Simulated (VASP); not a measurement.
Runs of VASP 6.6.1 on SnTe. The structure is that of space group Fm-3m (No. 225), or close to it. The cells are those of the table. 

```csv
cell,gap on the mesh (eV),pressure (GPa)
"a = 4.543 Å, angles 60.0°, 2 atoms",0.04,(c)
"a = 4.411 Å, angles 60.0°, 2 atoms",0.21,0.0
"a = 4.365 Å, angles 60.0°, 2 atoms",0.30,1.7
"a = 4.500 Å, angles 60.0°, 2 atoms",(b),-2.8
"a = 4.456 Å, angles 60.0°, 2 atoms",(a),-1.5
```

Alike in all rows: task single point; level LDA; potentials or basis VASP PAW LDA potentials, release 64 (Sn_d, Te); no spin polarisation; k mesh 6 × 6 × 6; cutoff (eV) 500; smearing gaussian 0.01 eV.

Q: Fill in the values left out.

A: (a) 0.12; (b) 0.03; (c) -3.6.

Caveats: semilocal functionals underestimate gaps, and a narrow one can read as zero; spin-orbit coupling is left out, which moves the levels of the heavy elements; the cell stands under tension (at least some runs).

A k mesh can miss the band edges, and the runs leave out spin-orbit coupling on Sn, Te.

Cost: 5 timed runs behind this (LDA single point; inputs of 2 atoms) needed 8.9 to 17 s of wall time each (median 9.7 s), on one MPI rank of AMD EPYC 7R13 (Zen 3). Launch command: `mpirun -np 1 vasp_std > vasp.out`. The hosts were shared with other jobs, which can slow a run.
